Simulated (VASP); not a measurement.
# AlAs (F-43m) in VASP: a series of runs

The runs below take AlAs through elastic constants, with PBEsol.

Program: VASP 6.6.1. These are calculated values, not measurements. Logs are shortened: lines on timing, memory, paths and dates and some standing lists are left out, and cuts for length are marked.

**1. The cell of the first run**

It takes space group F-43m (No. 216, cubic). Conventional cell: a = 5.178 Å, b = 5.178 Å, c = 5.178 Å, α = 90.00°, β = 90.00°, γ = 90.00°. Within 3.0 Å of Al (site symmetry -43m) lie 4 As at 2.24 Å. As (site symmetry -43m) has 4 Al at 2.24 Å within 3.0 Å.

**2. Elastic constants, PBEsol**

The input, INCAR:

```
PREC     = Accurate       # precision mode
ENCUT    = 500            # plane-wave cutoff, eV
EDIFF    = 1E-8           # SCF threshold, eV
ISMEAR   = 0              # smearing method
SIGMA    = 0.01           # smearing width, eV
LREAL    = F              # projectors in reciprocal space
LASPH    = T              # aspherical terms in the spheres
NELM     = 120            # most SCF steps
ALGO     = Normal         # electronic algorithm
ISIF     = 3              # what is computed and relaxed
LWAVE    = F              # write WAVECAR
LCHARG   = F              # write CHGCAR
GGA      = PS             # functional
IBRION   = 6              # ionic algorithm
NFREE    = 2            
POTIM    = 0.015          # step
NSW      = 1              # ionic steps
GGA_COMPAT= F
```

The input, KPOINTS:

```
Automatic mesh
0
Gamma
  10 10 10
```

The input, POSCAR:

```
AlAs
1.0
    0.0000000000      2.5889808312      2.5889808312
    2.5889808312      0.0000000000      2.5889808312
    2.5889808312      2.5889808312      0.0000000000
Al As
1 1
Direct
    0.0000000000      0.0000000000      0.0000000000
    0.7500000000      0.7500000000      0.7500000000
```

Potentials or basis: VASP PAW PBE potentials, release 64 (Al, As).

On the command line:

```bash
cat potpaw_PBE.64/Al/POTCAR potpaw_PBE.64/As/POTCAR > POTCAR
mpirun -np 1 vasp_std > vasp.out
```

OUTCAR:

```text
PREC = Accurate
   ENCUT = 500
   EDIFF = 1E-8
   ISMEAR = 0
   LREAL = F
   LASPH = T
   NELM = 120
   ISIF = 3
   GGA = PS
   IBRION = 6
   NFREE = 2
   POTIM = 0.015
   NSW = 1

 ion  position               nearest neighbor table
   1  0.000  0.000  0.000-   2 2.24   2 2.24   2 2.24   2 2.24
   2  0.750  0.750  0.750-   1 2.24   1 2.24   1 2.24   1 2.24

  LATTYP: Found a face centered cubic cell.
 ALAT       =     5.1779616624

  Lattice vectors:

 A1 = (   0.0000000000,   2.5889808312,   2.5889808312)
 A2 = (   2.5889808312,   0.0000000000,   2.5889808312)
 A3 = (   2.5889808312,   2.5889808312,   0.0000000000)

Analysis of symmetry for initial positions (statically):
=====================================================================
 Subroutine PRICEL returns:
 Original cell was already a primitive cell.

 Routine SETGRP: Setting up the symmetry group for a
 face centered cubic supercell.

 Subroutine GETGRP returns: Found 24 space group operations
 (whereof 24 operations were pure point group operations)
 out of a pool of 48 trial point group operations.

The static configuration has the point symmetry T_d .

Analysis of symmetry for dynamics (positions and initial velocities):
=====================================================================
 Subroutine PRICEL returns:
 Original cell was already a primitive cell.

 Routine SETGRP: Setting up the symmetry group for a
 face centered cubic supercell.

 Subroutine GETGRP returns: Found 24 space group operations
 (whereof 24 operations were pure point group operations)
 out of a pool of 48 trial point group operations.

The dynamic configuration has the point symmetry T_d .

 Subroutine INISYM returns: Found 24 space group operations
 (whereof 24 operations are pure point group operations),
 and found     1 'primitive' translations

----------------------------------------------------------------------------------------

                                     Primitive cell

  volume of cell :      34.7070

  direct lattice vectors                    reciprocal lattice vectors
     0.000000000  2.588980831  2.588980831    -0.193126188  0.193126188  0.193126188
     2.588980831  0.000000000  2.588980831     0.193126188 -0.193126188  0.193126188
     2.588980831  2.588980831  0.000000000     0.193126188  0.193126188 -0.193126188

  length of vectors
     3.661371804  3.661371804  3.661371804     0.334504371  0.334504371  0.334504371

  position of ions in fractional coordinates (direct lattice)
     0.000000000  0.000000000  0.000000000
     0.750000000  0.750000000  0.750000000

  ion indices of the primitive-cell ions
   primitive index   ion index
                 1           1
                 2           2

----------------------------------------------------------------------------------------

 KPOINTS: Automatic mesh

Automatic generation of k-mesh.
 Grid dimensions read from file:
 generate k-points for:   10   10   10

 Generating k-lattice:

  Cartesian coordinates                     Fractional coordinates (reciprocal lattice)
    -0.019312619  0.019312619  0.019312619     0.100000000  0.000000000  0.000000000
     0.019312619 -0.019312619  0.019312619     0.000000000  0.100000000  0.000000000
     0.019312619  0.019312619 -0.019312619     0.000000000  0.000000000  0.100000000

  Length of vectors
     0.033450437  0.033450437  0.033450437

  Shift w.r.t. Gamma in fractional coordinates (k-lattice)
     0.000000000  0.000000000  0.000000000

 Subroutine IBZKPT returns following result:
 ===========================================

 Found     47 irreducible k-points:

 Following reciprocal coordinates:
            Coordinates               Weight
  0.000000  0.000000  0.000000      1.000000
  0.100000  0.000000  0.000000      8.000000
  0.200000  0.000000  0.000000      8.000000
  0.300000  0.000000  0.000000      8.000000
  0.400000  0.000000  0.000000      8.000000
  0.500000  0.000000  0.000000      4.000000
[... 16 lines left out ...]
  0.300000  0.300000  0.000000      6.000000
[... 45 lines left out ...]
   GGA     = PS    functional components
   LHFCALC =     F    Hartree Fock is set to
   AEXX    =    0.0000 exact exchange contribution
   IVDW    =     0    specifies the selected vdW correction
   LEPSILON=     F    determine dielectric tensor
   LRPA    =     F    only Hartree local field effects (RPA)
 finite differences with symmetry
 non-spin polarized calculation
 Gauss-broadening in eV      SIGMA  =   0.01
  energy-cutoff  :      500.00
  volume of cell :       34.71
 maximum number of plane-waves:       903
   NGX = 13   NGY = 13   NGZ = 13

--------------------------------------- Ionic step        1  -------------------------------------------

 number of electron       8.0000000 magnetization

 Free energy of the ion-electron system (eV)
  ---------------------------------------------------
  ext. energy  EPLUGINS =         0.00000000
  ---------------------------------------------------
  free energy    TOTEN  =        -9.08111794 eV

  energy without entropy =       -9.08111794  energy(sigma->0) =       -9.08111794

------------------------ aborting loop because EDIFF is reached ----------------------------------------

  FORCE on cell =-STRESS in cart. coord.  units (eV):
  Direction    XX          YY          ZZ          XY          YZ          ZX
  --------------------------------------------------------------------------------------
  -------------------------------------------------------------------------------------
  Total        7.7728669      7.7728669      7.7728669      0.0000000      0.0000000      0.0000000
  in kB      358.8188999    358.8188999    358.8188999      0.0000000      0.0000000      0.0000000
  external PRESSURE =     358.8188999 kB  Pullay stress =       0.0000000 kB
[... 89 lines left out ...]
  FREE ENERGIE OF THE ION-ELECTRON SYSTEM (eV)
  ---------------------------------------------------
  free  energy   TOTEN  =        -8.9592393657 eV

  energy  without entropy=       -8.9592393657  energy(sigma->0) =       -8.95923937

[... ionic steps 4 to 14 ...]

--------------------------------------- Ionic step       15  -------------------------------------------

 number of electron       8.0000000 magnetization

------------------------ aborting loop because EDIFF is reached ----------------------------------------
[... 67 lines left out ...]
--------------------------------------- Ionic step       17  -------------------------------------------

 number of electron       8.0000000 magnetization

 Free energy of the ion-electron system (eV)
  ---------------------------------------------------
  ext. energy  EPLUGINS =         0.00000000
  ---------------------------------------------------
  free energy    TOTEN  =        -9.07919779 eV

  energy without entropy =       -9.07919779  energy(sigma->0) =       -9.07919779

 E-fermi :   6.4967     XC(G=0): -10.2663

 val. band max:        6.4331586944   @ k =   0.0000   0.0000   0.0000
 cond. band min:       7.1191958346   @ k =   0.0000   0.5000   0.5000
 fundamental gap:      0.6860371401
 Fermi energy:         6.4966516336

 k-point     1 :       0.0000    0.0000    0.0000
  band No.  band energies     occupation
      1      -7.2531      2.00000
      2       6.3444      2.00000
      3       6.3895      2.00000
      4       6.4332      2.00000
      5      10.6016      0.00000
      6      11.1091      0.00000
      7      11.1245      0.00000
      8      11.1408      0.00000
[... 243 lines left out ...]
 k-point    24 :       0.4000    0.3000    0.0000
  band No.  band energies     occupation
      1      -5.1951      2.00000
      2       1.1881      2.00000
      3       3.5450      2.00000
      4       4.0099      2.00000
      5       8.2129      0.00000
      6       9.6539      0.00000
      7      15.5401      0.00000
      8      15.5723      0.00000

 [... further k-points ...]

------------------------ aborting loop because EDIFF is reached ----------------------------------------

  FORCE on cell =-STRESS in cart. coord.  units (eV):
  Direction    XX          YY          ZZ          XY          YZ          ZX
  --------------------------------------------------------------------------------------
  -------------------------------------------------------------------------------------
  Total        7.7708416      7.7782068      7.7782068      0.0000000     -0.3300442      0.0000000
  in kB      358.7254064    359.0654097    359.0654097      0.0000000    -15.2358335      0.0000000
  external PRESSURE =     358.9520752 kB  Pullay stress =       0.0000000 kB
[... 17 lines left out ...]
  FREE ENERGIE OF THE ION-ELECTRON SYSTEM (eV)
  ---------------------------------------------------
  free  energy   TOTEN  =        -9.0791977867 eV

  energy  without entropy=       -9.0791977867  energy(sigma->0) =       -9.07919779

 INTERNAL STRAIN TENSORS FROM STRAINED CELLS
 ============================================

 INTERNAL STRAIN TENSOR FOR ION    1 for displacements in x,y,z  (eV/Angst):
          X           Y           Z          XY          YZ          ZX
  --------------------------------------------------------------------------------
  x     0.00000     0.00000     0.00000     0.00000   -22.01768    -0.00000
  y     0.00000    -0.00000     0.00000     0.00000     0.00000   -22.01766
  z     0.00000     0.00000     0.00000   -22.01745     0.00000     0.00000

 INTERNAL STRAIN TENSORS FROM DISPLACED ATOMS
 ============================================

 INTERNAL STRAIN TENSOR FOR ION    1 for displacements in x,y,z  (eV/Angst):
          X           Y           Z          XY          YZ          ZX
  --------------------------------------------------------------------------------
  x    -0.00000     0.00000     0.00000     0.00000   -22.01041     0.00000
  y     0.00000     0.00000     0.00000     0.00000     0.00000   -22.01041
  z     0.00000     0.00000    -0.00000   -22.01041     0.00000     0.00000

 INTERNAL STRAIN TENSOR FOR ION    2 for displacements in x,y,z  (eV/Angst):
          X           Y           Z          XY          YZ          ZX
  --------------------------------------------------------------------------------
  x    -0.00000    -0.00000    -0.00000     0.00000    22.00656     0.00000
  y     0.00000    -0.00000     0.00000     0.00000     0.00000    22.00656
  z    -0.00000    -0.00000    -0.00000    22.00656     0.00000     0.00000

 Eigenvectors and eigenvalues of the dynamical matrix
 ----------------------------------------------------

   1 f  =   14.499602 THz    91.103689 2PiTHz  483.654675 cm-1    59.965510 meV
             X         Y         Z           dx          dy          dz
      0.000000  0.000000  0.000000     0.839131    0.176277    0.000000
      3.883471  3.883471  3.883471    -0.503581   -0.105788    0.000000
[... 21 lines left out ...]
   6 f/i=    0.000226 THz     0.001422 2PiTHz    0.007548 cm-1     0.000936 meV
             X         Y         Z           dx          dy          dz
      0.000000  0.000000  0.000000    -0.505758    0.094835    0.000000
      3.883471  3.883471  3.883471    -0.842759    0.158027    0.000000

--------------------------------------------------------------------------------------------------------

 ELASTIC MODULI CONTR FROM IONIC RELAXATION (kBar)
 Direction    XX          YY          ZZ          XY          YZ          ZX
 --------------------------------------------------------------------------------
 XX          -0.0000     -0.0000     -0.0000      0.0000      0.0000     -0.0000
 YY          -0.0000     -0.0000     -0.0000      0.0000      0.0000      0.0000
 ZZ          -0.0000     -0.0000     -0.0000      0.0000      0.0000     -0.0000
 XY           0.0000      0.0000      0.0000  -1310.3162      0.0000      0.0000
 YZ           0.0000      0.0000      0.0000      0.0000  -1310.3162      0.0000
 ZX          -0.0000      0.0000     -0.0000      0.0000      0.0000  -1310.3162
 --------------------------------------------------------------------------------

 TOTAL ELASTIC MODULI (kBar)
 Direction    XX          YY          ZZ          XY          YZ          ZX
 --------------------------------------------------------------------------------
 XX        1809.1077   1574.2810   1574.2810      0.0000      0.0000     -0.0000
 YY        1574.2810   1809.1077   1574.2810      0.0000      0.0000      0.0000
 ZZ        1574.2810   1574.2810   1809.1077      0.0000      0.0000     -0.0000
 XY           0.0000      0.0000      0.0000    369.6181     -0.0000      0.0000
 YZ           0.0000      0.0000      0.0000     -0.0000    369.6181     -0.0000
 ZX          -0.0000      0.0000     -0.0000      0.0000     -0.0000    369.6181
 --------------------------------------------------------------------------------
```

Wall time 4.3 min (1 thread of Intel Xeon 6975P-C (Granite Rapids), shared host); peak memory 0.27 GiB.

Results:

| Property | Result |
| --- | --- |
| Elastic constants C11, C12, C44 | 217, 193, 37 GPa |
| Voigt bulk modulus | 201 GPa |
| Highest phonon frequency at Γ, LO-TO splitting left out | 484 cm⁻¹ |

Phonon frequencies in cm⁻¹ (negative: imaginary):
| q point | frequencies |
| --- | --- |
| (0.000, 0.000, 0.000) | 0 0 0 484 484 484 |

Elastic tensor in Voigt notation (GPa, in the Cartesian axes of the cell as first typed):
```
217 193 193   0   0   0
193 217 193   0   0   0
193 193 217   0   0   0
  0   0   0  37   0   0
  0   0   0   0  37   0
  0   0   0   0   0  37
```

Clamped-ion elastic tensor (GPa):
```
217 193 193   0   0   0
193 217 193   0   0   0
193 193 217   0   0   0
  0   0   0 168   0   0
  0   0   0   0 168   0
  0   0   0   0   0 168
```

Pressure term: the cell is under a pressure of 35.9 GPa, the mean of the first three numbers on the first "in kB" line of OUTCAR. VASP's IBRION = 6 tables leave the pressure out of the nine constants of the upper-left block (C11, C12, …, C33). This is a convention, and it matters only for a stressed cell: the moduli and the test of stability need the slopes of stress against strain, which include it. So 35.9 GPa was added to those nine, and the others, such as C44, are unchanged. That makes C11 217 GPa in place of 181, and the Voigt bulk modulus 201 GPa in place of 165. The table in the OUTCAR excerpt is as VASP printed it.

Caveat: the cell is under stress, which shifts elastic constants; the PAW data sets were made with another functional, which shifts forces and pressure a little.

**3. Elastic constants, PBEsol**

This run uses another cell than the first one, of 19.20 Å³/atom.

The input, INCAR:

```
ALGO = Normal ; EDIFF = 1E-8
ENCUT = 500 ; GGA = PS
GGA_COMPAT = F ; IBRION = 6
ISIF = 3 ; ISMEAR = 0
LASPH = T ; LCHARG = T
LREAL = F ; LWAVE = F
NELM = 120 ; NFREE = 2
NSW = 1 ; POTIM = 0.015
PREC = Accurate ; SIGMA = 0.01
```

The input, KPOINTS:

```
k-points
0
Gamma
  10 10 10
```

The input, POSCAR:

```
AlAs
1.0
    0.0000000000      2.6779512707      2.6779512707
    2.6779512707      0.0000000000      2.6779512707
    2.6779512707      2.6779512707      0.0000000000
Al As
1 1
Direct
    0.0000000000      0.0000000000      0.0000000000
    0.7500000000      0.7500000000      0.7500000000
```

Potentials or basis: VASP PAW PBE potentials, release 64 (Al, As).

On the command line:

```bash
cat potpaw_PBE.64/Al/POTCAR potpaw_PBE.64/As/POTCAR > POTCAR
mpirun -np 1 vasp_std > vasp.out
```

It took 4.1 min on 1 thread of Intel Xeon 6975P-C (Granite Rapids), shared host; peak memory 0.29 GiB.

Results (log left out):

```
Elastic constants C11, C12, C44                         : 170, 130, 49 GPa
Voigt bulk modulus                                      : 143 GPa
Highest phonon frequency at Γ, LO-TO splitting left out : 432 cm⁻¹
```

Phonon frequencies in cm⁻¹ (negative: imaginary):
```
              q point        frequencies
(0.000, 0.000, 0.000)  0 0 0 432 432 432
```

Elastic tensor in Voigt notation (GPa, in the Cartesian axes of the cell as first typed):
```
170 130 130   0   0   0
130 170 130   0   0   0
130 130 170   0   0   0
  0   0   0  49   0   0
  0   0   0   0  49   0
  0   0   0   0   0  49
```

Clamped-ion elastic tensor (GPa):
```
170 130 130   0   0   0
130 170 130   0   0   0
130 130 170   0   0   0
  0   0   0 127   0   0
  0   0   0   0 127   0
  0   0   0   0   0 127
```

Pressure term: here the cell is under a pressure of 18.6 GPa, so 18.6 GPa was added to the nine constants of the upper-left block (C11, C12, …, C33). That makes C11 170 GPa in place of 151, and the Voigt bulk modulus 143 GPa in place of 124.

Caveat: the cell is under stress, which shifts elastic constants; the PAW data sets were made with another functional, which shifts forces and pressure a little.
